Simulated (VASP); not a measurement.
Set up this calculation in VASP 6.6.1, as the native input.

- Task: single point
- Functional: r2SCAN
- Potentials or basis: VASP PAW PBE potentials, release 64 (C)
- Cutoff: 660 eV
- k mesh: 8 × 8 × 8
- Occupations: gaussian, width 0.1 eV
- Spin: no spin polarisation
- Dipole correction: no
- Further INCAR settings: ALGO = Normal; EDIFF = 1e-06; NBANDS = 8

The system is C.

```xyz
1
Lattice="1.7561 0.0000 0.0000 0.0000 1.7561 0.0000 0.0000 0.0000 1.7561" Properties=species:S:1:pos:R:3 pbc="T T T"
C     0.0000    0.0000    0.0000
```

The input as run:

POSCAR

```
C
1.0
    1.7560741914      0.0000000000      0.0000000000
    0.0000000000      1.7560741914      0.0000000000
    0.0000000000      0.0000000000      1.7560741914
C
1
Direct
    0.0000000000      0.0000000000      0.0000000000
```

INCAR.step1

```
  PREC = Accurate
  ENCUT = 660
  ISMEAR = 0
  SIGMA = 0.1
  LREAL = False
  LASPH = True
  NELM = 120
  NBANDS = 8
  GGA = PE
  ALGO = Normal
  EDIFF = 1E-5
  LWAVE = True
  LCHARG = False
  GGA_COMPAT = False
```

INCAR.step2

```
  PREC = Accurate
  ENCUT = 660
  EDIFF = 1E-6
  ISMEAR = 0
  SIGMA = 0.1
  LREAL = False
  LASPH = True
  NELM = 120
  ALGO = Normal
  ISIF = 2
  LWAVE = False
  LCHARG = True
  METAGGA = R2SCAN
  LMIXTAU = True
  LELF = True
  LVHAR = True
  NBANDS = 8
  ISTART = 1
  GGA_COMPAT = False
```

KPOINTS

```
regular mesh
0
Gamma
  8 8 8
```

Potentials or basis: VASP PAW PBE potentials, release 64 (C).

Launch:

```bash
$ cat potpaw_PBE.64/C/POTCAR > POTCAR
$ cp INCAR.step1 INCAR
$ mpirun -np 1 vasp_std > vasp.out
$ cp INCAR.step2 INCAR
$ mpirun -np 1 vasp_std > vasp.out
```

It gave:

```yaml
Pressure: -0.2 GPa
Band_gap_on_the_k_mesh: zero (bands 2 and 3 overlap by 13.31 eV)
```

Caveat: the k points lie up to 0.45 Å⁻¹ apart, too coarse for converged energies and pressures of a metal; the PAW data sets were made with another functional, which shifts forces and pressure a little.

It used 7.6 s of CPU time on 1 thread of Intel Xeon 8481C, with other jobs on the host.
